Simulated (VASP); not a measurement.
# RbCl (Fm-3m) in VASP: notebook

RbCl is run at these levels: PBE; tasks: single point.

Program: VASP 6.6.1. These are calculated values, not measurements. Logs are shortened: lines on timing, memory, paths and dates and some standing lists are left out, and cuts for length are marked.

## Step 1: The cell of the first run

It takes space group Fm-3m (No. 225, cubic). Conventional cell: a = 6.698 Å, b = 6.698 Å, c = 6.698 Å, α = 90.00°, β = 90.00°, γ = 90.00°. Within 4.4 Å of Rb (site symmetry m-3m) lie 6 Cl at 3.35 Å. Cl (site symmetry m-3m) has 6 Rb at 3.35 Å within 4.4 Å.

## Step 2: Single point, PBE

Input file INCAR:

```
SYSTEM = RbCl
PREC     = Accurate       ! precision mode
ENCUT    = 500            ! plane-wave cutoff, eV
EDIFF    = 1E-6           ! SCF threshold, eV
ISMEAR   = 0              ! smearing method
SIGMA    = 0.02           ! smearing width, eV
LREAL    = .False.        ! projectors in reciprocal space
LASPH    = .True.         ! aspherical terms in the spheres
NELM     = 120            ! most SCF steps
ALGO     = Normal         ! electronic algorithm
ISIF     = 2              ! what is computed and relaxed
LWAVE    = .False.        ! write WAVECAR
LCHARG   = .True.         ! write CHGCAR
GGA      = PE             ! functional
LELF     = .True.         ! ELF
LVHAR    = .True.       
NBANDS   = 15             ! bands
GGA_COMPAT= .False.
```

Input file KPOINTS:

```
regular mesh
0
Gamma
  6 6 6
  0 0 0
```

Input file POSCAR:

```
RbCl
1.0
    0.0000000000      3.3488167852      3.3488167852
    3.3488167852      0.0000000000      3.3488167852
    3.3488167852      3.3488167852      0.0000000000
Rb Cl
1 1
Direct
    0.0000000000      0.0000000000      0.0000000000
    0.5000000000      0.5000000000      0.5000000000
```

Potentials or basis: VASP PAW PBE potentials, release 64 (Rb_sv, Cl).

Command:

```bash
$ cat potpaw_PBE.64/Rb_sv/POTCAR potpaw_PBE.64/Cl/POTCAR > POTCAR
$ mpirun -np 1 vasp_std > vasp.out
```

OUTCAR:

```text
SYSTEM = RbCl
   PREC = Accurate
   ENCUT = 500
   EDIFF = 1E-6
   ISMEAR = 0
   LREAL = .False.
   LASPH = .True.
   NELM = 120
   ISIF = 2
   GGA = PE

 ion  position               nearest neighbor table
   1  0.000  0.000  0.000-   2 3.35   2 3.35   2 3.35   2 3.35   2 3.35   2 3.35
   2  0.500  0.500  0.500-   1 3.35   1 3.35   1 3.35   1 3.35   1 3.35   1 3.35

  LATTYP: Found a face centered cubic cell.
 ALAT       =     6.6976335704

  Lattice vectors:

 A1 = (   0.0000000000,   3.3488167852,   3.3488167852)
 A2 = (   3.3488167852,   0.0000000000,   3.3488167852)
 A3 = (   3.3488167852,   3.3488167852,   0.0000000000)

Analysis of symmetry for initial positions (statically):
=====================================================================
 Subroutine PRICEL returns:
 Original cell was already a primitive cell.

 Routine SETGRP: Setting up the symmetry group for a
 face centered cubic supercell.

 Subroutine GETGRP returns: Found 48 space group operations
 (whereof 48 operations were pure point group operations)
 out of a pool of 48 trial point group operations.

The static configuration has the point symmetry O_h .

Analysis of symmetry for dynamics (positions and initial velocities):
=====================================================================
 Subroutine PRICEL returns:
 Original cell was already a primitive cell.

 Routine SETGRP: Setting up the symmetry group for a
 face centered cubic supercell.

 Subroutine GETGRP returns: Found 48 space group operations
 (whereof 48 operations were pure point group operations)
 out of a pool of 48 trial point group operations.

The dynamic configuration has the point symmetry O_h .

 Subroutine INISYM returns: Found 48 space group operations
 (whereof 48 operations are pure point group operations),
 and found     1 'primitive' translations

----------------------------------------------------------------------------------------

                                     Primitive cell

  volume of cell :      75.1111

  direct lattice vectors                    reciprocal lattice vectors
     0.000000000  3.348816785  3.348816785    -0.149306466  0.149306466  0.149306466
     3.348816785  0.000000000  3.348816785     0.149306466 -0.149306466  0.149306466
     3.348816785  3.348816785  0.000000000     0.149306466  0.149306466 -0.149306466

  length of vectors
     4.735942116  4.735942116  4.735942116     0.258606385  0.258606385  0.258606385

  position of ions in fractional coordinates (direct lattice)
     0.000000000  0.000000000  0.000000000
     0.500000000  0.500000000  0.500000000

  ion indices of the primitive-cell ions
   primitive index   ion index
                 1           1
                 2           2

----------------------------------------------------------------------------------------

 KPOINTS: regular mesh

Automatic generation of k-mesh.
 Grid dimensions read from file:
 generate k-points for:    6    6    6

 Generating k-lattice:

  Cartesian coordinates                     Fractional coordinates (reciprocal lattice)
    -0.024884411  0.024884411  0.024884411     0.166666667  0.000000000  0.000000000
     0.024884411 -0.024884411  0.024884411     0.000000000  0.166666667  0.000000000
     0.024884411  0.024884411 -0.024884411     0.000000000  0.000000000  0.166666667

  Length of vectors
     0.043101064  0.043101064  0.043101064

  Shift w.r.t. Gamma in fractional coordinates (k-lattice)
     0.000000000  0.000000000  0.000000000

 Subroutine IBZKPT returns following result:
 ===========================================

 Found     16 irreducible k-points:

 Following reciprocal coordinates:
            Coordinates               Weight
  0.000000  0.000000  0.000000      1.000000
  0.166667  0.000000  0.000000      8.000000
  0.333333  0.000000  0.000000      8.000000
  0.500000  0.000000  0.000000      4.000000
  0.166667  0.166667  0.000000      6.000000
  0.333333  0.166667  0.000000     24.000000
[... 8 lines left out ...]
 -0.333333  0.333333  0.166667     24.000000
 -0.333333  0.500000  0.166667     12.000000
   k-points           NKPTS =     16   k-points in BZ     NKDIM =     16   number of bands    NBANDS=     15
   number of dos      NEDOS =    301   number of ions     NIONS =      2
   total plane-waves  NPLWV =  46656
   dimension x,y,z NGX =    36 NGY =   36 NGZ =   36
   dimension x,y,z NGXF=    72 NGYF=   72 NGZF=   72
   ions per type =               1   1
   NGX,Y,Z   is equivalent  to a cutoff of  12.64, 12.64, 12.64 a.u.
   NGXF,Y,Z  is equivalent  to a cutoff of  25.27, 25.27, 25.27 a.u.
 SYSTEM =  RbCl
   PREC   = accura    normal or accurate (medium, high low for compatibility)
   ISTART =      0    job   : 0-new  1-cont  2-samecut
   ICHARG =      2    charge: 1-file 2-atom 10-const
   ISPIN  =      1    spin polarized calculation?
   LNONCOLLINEAR =      F non collinear calculations
   LSORBIT =      F    spin-orbit coupling
   LASPH  =      T    aspherical Exc in radial PAW
   ENCUT  =  500.0 eV  36.75 Ry    6.06 a.u.   8.63  8.63  8.63*2*pi/ulx,y,z
   NELM   =    120;   NELMIN=  2; NELMDL= -5     # of ELM steps
   EDIFF  = 0.1E-05   stopping-criterion for ELM
   LREAL  =      F    real-space projection
   EDIFFG = 0.1E-04   stopping-criterion for IOM
   NSW    =      0    number of steps for IOM
   IBRION =     -1    ionic relax: 0-MD 1-quasi-New 2-CG
   NFREE  =      0    steps in history (QN), initial steepest desc. (CG)
   ISIF   =      2    stress and relaxation
   ISYM   =      2    0-nonsym 1-usesym 2-fastsym
   POTIM  = 0.5000    time-step for ionic-motion
   TEBEG  =    0.0;   TEEND  =   0.0 temperature during run
   PSTRESS=    0.0 pullay stress
   NELECT =      16.0000    total number of electrons
   NUPDOWN=      -1.0000    fix difference up-down
   EMIN   =  10.00;   EMAX   =-10.00  energy-range for DOS
   EFERMI =   0.00;   METHOD = LEGACY
   ISMEAR =     0;   SIGMA  =   0.02  broadening in eV -4-tet -1-fermi 0-gaus
   EFERMI_NEDOS =   21; number of points for ismear=-14 and -15
   IALGO  =     38    algorithm
   IMIX   =      4    mixing-type and parameters
     AMIX     =   0.40;   BMIX     =  1.00
     AMIX_MAG =   1.60;   BMIX_MAG =  1.00
  volume/ion in A,a.u.               =      37.56       253.44
  Fermi-wavevector in a.u.,A,eV,Ry     =   0.977718  1.847618 13.006241  0.955932
  Thomas-Fermi vector in A             =   2.108437
   LORBIT       =      0    0 simple, 1 ext, 2 COOP (PROOUT), +10 PAW based schemes
   GGA     = PE    functional components
   LHFCALC =     F    Hartree Fock is set to
   AEXX    =    0.0000 exact exchange contribution
   IVDW    =     0    specifies the selected vdW correction
   LEPSILON=     F    determine dielectric tensor
   LRPA    =     F    only Hartree local field effects (RPA)
 non-spin polarized calculation
 Gauss-broadening in eV      SIGMA  =   0.02
  energy-cutoff  :      500.00
  volume of cell :       75.11
 maximum number of plane-waves:      1932
 NGX is ok and might be reduce to    36
   NGX = 17   NGY = 17   NGZ = 17

 number of electron      16.0000000 magnetization

 Free energy of the ion-electron system (eV)
  ---------------------------------------------------
  ext. energy  EPLUGINS =         0.00000000
  ---------------------------------------------------
  free energy    TOTEN  =        -6.67584375 eV

  energy without entropy =       -6.67584375  energy(sigma->0) =       -6.67584375

 E-fermi :  -1.9819     XC(G=0):  -7.1428

 val. band max:       -2.0664965164   @ k =   0.0000   0.0000   0.0000
 cond. band min:       2.7672181034   @ k =   0.0000   0.0000   0.0000
 fundamental gap:      4.8337146198
 Fermi energy:        -1.9819315140

 k-point     1 :       0.0000    0.0000    0.0000
  band No.  band energies     occupation
      1     -26.1173      2.00000
      2     -14.0198      2.00000
      3     -10.1661      2.00000
      4     -10.1661      2.00000
      5     -10.1661      2.00000
      6      -2.0665      2.00000
      7      -2.0665      2.00000
      8      -2.0665      2.00000
      9       2.7672      0.00000
     10       5.8869      0.00000
     11       5.8869      0.00000
     12       5.8869      0.00000
     13       6.8370      0.00000
     14       6.8370      0.00000
     15       9.8709      0.00000

 k-point     2 :       0.1667    0.0000    0.0000
  band No.  band energies     occupation
      1     -26.1142      2.00000
      2     -14.0317      2.00000
      3     -10.1690      2.00000
      4     -10.1690      2.00000
      5     -10.1622      2.00000
      6      -2.2994      2.00000
      7      -2.1442      2.00000
      8      -2.1442      2.00000
      9       3.3552      0.00000
     10       5.7091      0.00000
     11       6.2134      0.00000
     12       6.2134      0.00000
     13       7.2091      0.00000
     14       7.2091      0.00000
     15      10.8782      0.00000

 k-point     3 :       0.3333    0.0000    0.0000
  band No.  band energies     occupation
      1     -26.1082      2.00000
      2     -14.0553      2.00000
      3     -10.1747      2.00000
      4     -10.1747      2.00000
      5     -10.1546      2.00000
      6      -2.6862      2.00000
      7      -2.2918      2.00000
      8      -2.2918      2.00000
      9       4.6500      0.00000
     10       5.6544      0.00000
     11       7.1082      0.00000
     12       7.1082      0.00000
     13       8.1582      0.00000
     14       8.1582      0.00000
     15      10.4239      0.00000
[... 199 lines left out ...]
 k-point    15 :      -0.3333    0.3333    0.1667
  band No.  band energies     occupation
      1     -26.1025      2.00000
      2     -14.0191      2.00000
      3     -10.2797      2.00000
      4     -10.2747      2.00000
      5     -10.1615      2.00000
      6      -2.5636      2.00000
      7      -2.3186      2.00000
      8      -2.3165      2.00000
      9       5.5318      0.00000
     10       5.5908      0.00000
     11       7.2434      0.00000
     12       7.2988      0.00000
     13       8.7082      0.00000
     14       9.2588      0.00000
     15       9.6925      0.00000

 k-point    16 :      -0.3333    0.5000    0.1667
  band No.  band energies     occupation
      1     -26.1017      2.00000
      2     -13.9961      2.00000
      3     -10.3444      2.00000
      4     -10.2807      2.00000
      5     -10.1820      2.00000
      6      -2.3917      2.00000
      7      -2.3521      2.00000
      8      -2.2448      2.00000
      9       4.8177      0.00000
     10       6.3356      0.00000
     11       6.4833      0.00000
     12       7.5390      0.00000
     13       8.5812      0.00000
     14       9.4377      0.00000
     15       9.8802      0.00000

------------------------ aborting loop because EDIFF is reached ----------------------------------------

  FORCE on cell =-STRESS in cart. coord.  units (eV):
  Direction    XX          YY          ZZ          XY          YZ          ZX
  --------------------------------------------------------------------------------------
  -------------------------------------------------------------------------------------
  Total       -0.0005086     -0.0005086     -0.0005086      0.0000000     -0.0000000     -0.0000000
  in kB       -0.0108496     -0.0108496     -0.0108496      0.0000000     -0.0000000     -0.0000000
  external PRESSURE =      -0.0108496 kB  Pullay stress =       0.0000000 kB

 VOLUME and BASIS-vectors are now :
 -----------------------------------------------------------------------------
  energy-cutoff  :      500.00
  volume of cell :       75.11
      direct lattice vectors                 reciprocal lattice vectors
     0.000000000  3.348816785  3.348816785    -0.149306466  0.149306466  0.149306466
     3.348816785  0.000000000  3.348816785     0.149306466 -0.149306466  0.149306466
     3.348816785  3.348816785  0.000000000     0.149306466  0.149306466 -0.149306466

 POSITION                                       TOTAL-FORCE (eV/Angst)
 -----------------------------------------------------------------------------------
      0.00000      0.00000      0.00000         0.000000      0.000000      0.000000
      3.34882      3.34882      3.34882        -0.000000     -0.000000     -0.000000
 -----------------------------------------------------------------------------------
    total drift:                                0.000000      0.000000      0.000000

  FREE ENERGIE OF THE ION-ELECTRON SYSTEM (eV)
  ---------------------------------------------------
  free  energy   TOTEN  =        -6.6758437486 eV

  energy  without entropy=       -6.6758437486  energy(sigma->0) =       -6.67584375
```

Run time: 21 s. Hardware: 1 thread of Intel Xeon Platinum 8488C (Sapphire Rapids), shared host; peak memory 0.2 GiB.

What came out:

- Free energy: -6.6758 eV
- Pressure: 0.0 GPa
- Band gap on the k mesh: 4.83 eV

Levels at points of the mesh, in eV from the valence-band top:
```csv
k point,band 4,band 5,band 6,band 7,band 8,band 9,band 10,band 11,band 12,band 13
"(0.00, 0.00, 0.00)",-8.10,-8.10,0.00,0.00,0.00,4.83,7.95,7.95,7.95,8.90
"(0.50, 0.00, 0.00)",-8.11,-8.08,-0.79,-0.30,-0.30,7.57,7.78,9.96,9.96,11.17
"(0.50, 0.50, 0.00)",-8.18,-8.18,-0.32,-0.10,-0.10,6.24,7.83,9.42,9.95,10.15
```

## Step 3: Single point, PBE

This run uses another cell than the first one, of 38.49 Å³/atom.

Input file INCAR:

```
SYSTEM = RbCl
PREC = Accurate
ENCUT = 500
EDIFF = 1E-6
ISMEAR = 0
SIGMA = 0.1
LREAL = .FALSE.
LASPH = .TRUE.
NELM = 120
ALGO = Normal
ISIF = 2
LWAVE = .FALSE.
LCHARG = .FALSE.
GGA = PE
NBANDS = 15
GGA_COMPAT = .FALSE.
```

Input file KPOINTS:

```
regular mesh
0
G
  6 6 6
  0 0 0
```

Input file POSCAR:

```
RbCl
1.0
    0.0000000000      3.3763560514      3.3763560514
    3.3763560514      0.0000000000      3.3763560514
    3.3763560514      3.3763560514      0.0000000000
Rb Cl
1 1
Direct
    0.0000000000      0.0000000000      0.0000000000
    0.5000000000      0.5000000000      0.5000000000
```

Potentials or basis: VASP PAW PBE potentials, release 64 (Rb_sv, Cl).

Command:

```bash
$ cat potpaw_PBE.64/Rb_sv/POTCAR potpaw_PBE.64/Cl/POTCAR > POTCAR
$ mpirun -np 1 vasp_std > vasp.out
```

Wall time 20 s (1 thread of Intel Xeon Platinum 8488C (Sapphire Rapids), shared host); peak memory 0.2 GiB.

Results (log left out):

| Property | Result |
| --- | --- |
| Free energy | -6.6743 eV |
| Pressure | -0.3 GPa |
| Band gap on the k mesh | 4.76 eV |

Levels at points of the mesh, in eV from the valence-band top:
| k point | band 6 | band 7 | band 8 | band 9 | band 10 | band 11 |
| --- | --- | --- | --- | --- | --- | --- |
| (0.00, 0.00, 0.00) | 0.00 | 0.00 | 0.00 | 4.76 | 7.93 | 7.93 |
| (0.50, 0.00, 0.00) | -0.75 | -0.28 | -0.28 | 7.49 | 7.69 | 9.87 |
| (0.50, 0.50, 0.00) | -0.32 | -0.11 | -0.11 | 6.25 | 7.72 | 9.28 |
